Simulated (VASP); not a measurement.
# P in VASP: notebook

The runs below take P through single point, with PBEsol.

All numbers are computed with VASP 6.6.1; they aren't measurements. Logs are shortened: lines on timing, memory, paths and dates and some standing lists are left out, and cuts for length are marked.

## Step 1: The cell of the first run

The cell holds a slab with vacuum, 4 atoms: a = 3.022 Å, b = 32.085 Å, c = 4.614 Å, α = 90.00°, β = 90.00°, γ = 90.00°.

## Step 2: Single point, PBEsol (strain -0.080 along x and y, +0.040 along z)

INCAR reads:

```
SYSTEM = P
  PREC = Accurate
  ENCUT = 520
  EDIFF = 1E-7
  ISMEAR = 0
  SIGMA = 0.05
  LREAL = .FALSE.
  LASPH = .TRUE.
  NELM = 100
  ALGO = Normal
  ISIF = 2
  LWAVE = .FALSE.
  LCHARG = .FALSE.
  GGA = PS
  NBANDS = 18
```

KPOINTS reads:

```
regular mesh
0
G
  8 1 6
  0 0 0
```

POSCAR reads:

```
P
1.0
    3.0216177471      0.0000000000      0.0000000000
    0.0000000000     32.0847673518      0.0000000000
    0.0000000000      0.0000000000      4.6143865565
P
4
Direct
    0.0000000000      0.9696876239      0.5826201324
    0.0000000000      0.0303123761      0.4173798676
    0.5000000000      0.0303123761      0.0826201324
    0.5000000000      0.9696876239      0.9173798676
```

Potentials or basis: VASP PAW PBE potentials, release 64 (P).

Launch:

```console
> cat potpaw_PBE.64/P/POTCAR > POTCAR
> mpirun -np 1 vasp_std > vasp.out
```

OUTCAR:

```text
SYSTEM = P
   PREC = Accurate
   ENCUT = 520
   EDIFF = 1E-7
   ISMEAR = 0
   LREAL = .FALSE.
   LASPH = .TRUE.
   NELM = 100
   ISIF = 2
   GGA = PS

 ion  position               nearest neighbor table
   1  0.000  0.970  0.583-   2 2.09   4 2.16   4 2.16
   2  0.000  0.030  0.417-   1 2.09   3 2.16   3 2.16
   3  0.500  0.030  0.083-   4 2.09   2 2.16   2 2.16
   4  0.500  0.970  0.917-   3 2.09   1 2.16   1 2.16

  LATTYP: Found a simple orthorhombic cell.
 ALAT       =     3.0216177471
 B/A-ratio  =     1.5271245216
 C/A-ratio  =    10.6184071041

  Lattice vectors:

 A1 = (  -3.0216177471,   0.0000000000,   0.0000000000)
 A2 = (   0.0000000000,   0.0000000000,   4.6143865565)
 A3 = (   0.0000000000,  32.0847673518,   0.0000000000)

Analysis of symmetry for initial positions (statically):
=====================================================================
 Subroutine PRICEL returns:
 Original cell was already a primitive cell.

 Routine SETGRP: Setting up the symmetry group for a
 simple orthorhombic supercell.

 Subroutine GETGRP returns: Found  8 space group operations
 (whereof  4 operations were pure point group operations)
 out of a pool of  8 trial point group operations.

The static configuration has the point symmetry C_2h.
 The point group associated with its full space group is D_2h.

Analysis of symmetry for dynamics (positions and initial velocities):
=====================================================================
 Subroutine PRICEL returns:
 Original cell was already a primitive cell.

 Routine SETGRP: Setting up the symmetry group for a
 simple orthorhombic supercell.

 Subroutine GETGRP returns: Found  8 space group operations
 (whereof  4 operations were pure point group operations)
 out of a pool of  8 trial point group operations.

The dynamic configuration has the point symmetry C_2h.
 The point group associated with its full space group is D_2h.

 Subroutine INISYM returns: Found  8 space group operations
 (whereof  4 operations are pure point group operations),
 and found     1 'primitive' translations

----------------------------------------------------------------------------------------

                                     Primitive cell

  volume of cell :     447.3551

[... 86 lines left out ...]
   NELM   =    100;   NELMIN=  2; NELMDL= -5     # of ELM steps
   EDIFF  = 0.1E-06   stopping-criterion for ELM
   LREAL  =      F    real-space projection
   EDIFFG = 0.1E-05   stopping-criterion for IOM
   NSW    =      0    number of steps for IOM
   IBRION =     -1    ionic relax: 0-MD 1-quasi-New 2-CG
   NFREE  =      0    steps in history (QN), initial steepest desc. (CG)
   ISIF   =      2    stress and relaxation
   ISYM   =      2    0-nonsym 1-usesym 2-fastsym
   POTIM  = 0.5000    time-step for ionic-motion
   TEBEG  =    0.0;   TEEND  =   0.0 temperature during run
   PSTRESS=    0.0 pullay stress
   NELECT =      20.0000    total number of electrons
   NUPDOWN=      -1.0000    fix difference up-down
   EMIN   =  10.00;   EMAX   =-10.00  energy-range for DOS
   EFERMI =   0.00;   METHOD = LEGACY
   ISMEAR =     0;   SIGMA  =   0.05  broadening in eV -4-tet -1-fermi 0-gaus
   EFERMI_NEDOS =   21; number of points for ismear=-14 and -15
   IALGO  =     38    algorithm
   IMIX   =      4    mixing-type and parameters
     AMIX     =   0.40;   BMIX     =  1.00
     AMIX_MAG =   1.60;   BMIX_MAG =  1.00
  volume/ion in A,a.u.               =     111.84       754.73
  Fermi-wavevector in a.u.,A,eV,Ry     =   0.581033  1.097993  4.593316  0.337599
  Thomas-Fermi vector in A             =   1.625378
   LORBIT       =      0    0 simple, 1 ext, 2 COOP (PROOUT), +10 PAW based schemes
   GGA     = PS    functional components
   LHFCALC =     F    Hartree Fock is set to
   AEXX    =    0.0000 exact exchange contribution
   IVDW    =     0    specifies the selected vdW correction
   LEPSILON=     F    determine dielectric tensor
   LRPA    =     F    only Hartree local field effects (RPA)
 non-spin polarized calculation
 Gauss-broadening in eV      SIGMA  =   0.05
  energy-cutoff  :      520.00
  volume of cell :      447.36
 maximum number of plane-waves:     12105
 NGX is ok and might be reduce to    24

 number of electron      19.9999998 magnetization

 Free energy of the ion-electron system (eV)
  ---------------------------------------------------
  ext. energy  EPLUGINS =         0.00000000
  ---------------------------------------------------
  free energy    TOTEN  =       -22.23112695 eV

  energy without entropy =      -22.23112695  energy(sigma->0) =      -22.23112695

 E-fermi :  -3.0839     XC(G=0):  -1.9475

 val. band max:       -3.3512187470   @ k =   0.1250   0.0000   0.0000
 cond. band min:      -2.4833060623   @ k =   0.3750   0.0000   0.0000
 fundamental gap:      0.8679126847
 Fermi energy:        -3.0839002961

 k-point     1 :       0.0000    0.0000    0.0000
  band No.  band energies     occupation
      1     -19.3097      2.00000
      2     -16.1559      2.00000
      3     -13.4938      2.00000
      4      -9.5625      2.00000
      5      -8.8771      2.00000
      6      -7.9228      2.00000
[... 397 lines left out ...]
      5      -8.5805      2.00000
      6      -8.5805      2.00000
[... 10 lines left out ...]
     17       3.6141      0.00000
     18       3.6141      0.00000

------------------------ aborting loop because EDIFF is reached ----------------------------------------

  FORCE on cell =-STRESS in cart. coord.  units (eV):
  Direction    XX          YY          ZZ          XY          YZ          ZX
  --------------------------------------------------------------------------------------
  -------------------------------------------------------------------------------------
  Total        8.8731056      7.0860225      1.3648018      0.0000000      0.0000000      0.0000000
  in kB       31.7785329     25.3781943      4.8879617      0.0000000      0.0000000      0.0000000
  external PRESSURE =      20.6815630 kB  Pullay stress =       0.0000000 kB

 VOLUME and BASIS-vectors are now :
 -----------------------------------------------------------------------------
  energy-cutoff  :      520.00
  volume of cell :      447.36
      direct lattice vectors                 reciprocal lattice vectors
     3.021617747  0.000000000  0.000000000     0.330948546  0.000000000  0.000000000
     0.000000000 32.084767352  0.000000000     0.000000000  0.031167438  0.000000000
     0.000000000  0.000000000  4.614386557     0.000000000  0.000000000  0.216713530

 POSITION                                       TOTAL-FORCE (eV/Angst)
 -----------------------------------------------------------------------------------
      0.00000     31.11220      2.68843         0.000000     -1.826224      0.601313
      0.00000      0.97257      1.92595        -0.000000      1.826224     -0.601313
      1.51081      0.97257      0.38124         0.000000      1.826224      0.601313
      1.51081     31.11220      4.23315        -0.000000     -1.826224     -0.601313
 -----------------------------------------------------------------------------------
    total drift:                               -0.000000      0.000000     -0.000000

  FREE ENERGIE OF THE ION-ELECTRON SYSTEM (eV)
  ---------------------------------------------------
  free  energy   TOTEN  =       -22.2311269528 eV

  energy  without entropy=      -22.2311269528  energy(sigma->0) =      -22.23112695
```

OSZICAR:

```text
N       E                     dE             d eps       ncg     rms          rms(c)
DAV:   1     0.141717181316E+03    0.14172E+03   -0.57733E+03   720   0.736E+02
DAV:   2    -0.450181033297E+01   -0.14622E+03   -0.13535E+03  1158   0.139E+02
DAV:   3    -0.222400515773E+02   -0.17738E+02   -0.17478E+02   936   0.575E+01
DAV:   4    -0.226483458803E+02   -0.40829E+00   -0.40719E+00  1038   0.110E+01
[... 16 lines left out ...]
DAV:  21    -0.222311255958E+02   -0.25261E-05   -0.69289E-08   716   0.652E-04    0.130E-04
DAV:  22    -0.222311264988E+02   -0.90301E-06   -0.16196E-08   712   0.345E-04    0.257E-04
DAV:  23    -0.222311267479E+02   -0.24915E-06   -0.39852E-09   722   0.170E-04    0.112E-04
DAV:  24    -0.222311269023E+02   -0.15435E-06   -0.65664E-10   656   0.876E-05    0.907E-05
DAV:  25    -0.222311269528E+02   -0.50565E-07    0.13555E-11   658   0.561E-05
   1 F= -.22231127E+02 E0= -.22231127E+02  d E =-.453375E-15
```

It took 4.2 min on 1 thread of Intel Xeon Platinum 8488C (Sapphire Rapids), shared host; peak memory 0.48 GiB.

What came out:

```yaml
Free_energy: -22.2311 eV
Largest_force: 1.923 eV/Å
Band_gap_on_the_k_mesh: 0.87 eV (least direct gap 1.01 eV)
```

Forces in eV/Å, atoms in the order of the input:
```
P    0.000 -1.826  0.601
P    0.000  1.826 -0.601
P    0.000  1.826  0.601
P    0.000 -1.826 -0.601
```

Caveat: the cell differs from its parent crystal (strain -0.080 along x and y, +0.040 along z); there is no dipole correction, which matters where the two faces differ; the PAW data sets were made with another functional, which shifts forces and pressure a little.

## Step 3: Single point, PBEsol (strain -0.040 along x and y, -0.040 along z)

INCAR reads:

```
PREC = Accurate ; ENCUT = 520
EDIFF = 1E-6 ; ISMEAR = 0
SIGMA = 0.05 ; LREAL = False
LASPH = True ; NELM = 80
ALGO = Normal ; ISIF = 2
LWAVE = False ; LCHARG = False
GGA = PS ; NBANDS = 18
```

KPOINTS reads:

```
regular mesh
0
Gamma
  8 1 6
```

POSCAR reads:

```
P
1.0
    3.1529924317      0.0000000000      0.0000000000
    0.0000000000     33.4797572366      0.0000000000
    0.0000000000      0.0000000000      4.2594337445
P
4
Direct
    0.0000000000      0.9696876239      0.5826201324
    0.0000000000      0.0303123761      0.4173798676
    0.5000000000      0.0303123761      0.0826201324
    0.5000000000      0.9696876239      0.9173798676
```

Potentials or basis: VASP PAW PBE potentials, release 64 (P).

Launch:

```console
> cat potpaw_PBE.64/P/POTCAR > POTCAR
> mpirun -np 1 vasp_std > vasp.out
```

Run time: 3.4 min. Hardware: 1 thread of Intel Xeon Platinum 8488C (Sapphire Rapids), shared host; peak memory 0.47 GiB.

The run converged. Its results:

| Property | Result |
| --- | --- |
| Free energy | -22.5284 eV |
| Largest force | 1.253 eV/Å |
| Band gap on the k mesh | 0.53 eV (least direct gap 0.62 eV) |

Forces on the atoms (eV/Å):
```
P    0.000 -0.993 -0.764
P    0.000  0.993  0.764
P    0.000  0.993 -0.764
P    0.000 -0.993  0.764
```

Levels at points of the mesh, in eV from the valence-band top:
| k point | band 6 | band 7 | band 8 | band 9 | band 10 | band 11 | band 12 | band 13 | band 14 | band 15 |
| --- | --- | --- | --- | --- | --- | --- | --- | --- | --- | --- |
| (0.00, 0.00, 0.00) | -4.25 | -3.83 | -2.29 | -1.85 | -0.09 | 0.53 | 1.46 | 3.03 | 3.81 | 4.15 |
| (0.50, 0.00, 0.00) | -5.40 | -3.08 | -3.08 | -2.32 | -2.32 | 1.21 | 1.21 | 1.75 | 1.75 | 3.68 |
| (0.00, 0.00, 0.50) | -3.54 | -2.79 | -2.79 | -1.12 | -1.12 | 2.32 | 2.32 | 3.71 | 3.71 | 3.81 |
| (0.50, 0.00, 0.50) | -5.69 | -5.35 | -5.35 | -1.45 | -1.45 | 2.28 | 2.28 | 4.56 | 4.56 | 5.64 |

Caveat: the cell differs from its parent crystal (strain -0.040 along x and y, -0.040 along z); there is no dipole correction, which matters where the two faces differ; the PAW data sets were made with another functional, which shifts forces and pressure a little.
